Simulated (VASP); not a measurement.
Here is a VASP 6.6.1 calculation.

The input INCAR:

```
  ALGO = Normal
  EDIFF = 1E-6
  ENCUT = 520
  GGA = PE
  GGA_COMPAT = False
  ISIF = 2
  ISMEAR = -1
  ISPIN = 2
  LASPH = True
  LCHARG = True
  LELF = True
  LMAXMIX = 4
  LORBIT = 11
  LREAL = False
  LVHAR = True
  LWAVE = False
  MAGMOM = 3 -3
  NBANDS = 22
  NELM = 200
  PREC = Accurate
  SIGMA = 0.1
```

Contents of KPOINTS:

```
k-points
0
Gamma
  1 1 1
```

Contents of POSCAR:

```
VCo
1.0
    9.3000000000      0.0000000000      0.0000000000
    0.0000000000      9.7000000000      0.0000000000
    0.0000000000      0.0000000000     10.1000000000
V Co
1 1
Direct
    0.4994117650      0.4716470590      0.5177647060
    0.4540132070      0.2528248060      0.6284124990
```

Potentials or basis: VASP PAW PBE potentials, release 64 (V_sv, Co).

Run with:

```console
$ cat potpaw_PBE.64/V_sv/POTCAR potpaw_PBE.64/Co/POTCAR > POTCAR
$ mpirun -np 1 vasp_gam > vasp.out
```

(1) Predict the net moment.

(2) Estimate the largest force.

(3) Estimate the site moments.

Results:

(1) 2.00 μB per cell.

(2) 1.697 eV/Å.

(3) V +3.21; Co -2.06 μB.

The PBE single point behind this (2 atoms in its input) took 5.9 min on one MPI rank of Intel Xeon 8481C. The host was shared, so the time is rough.
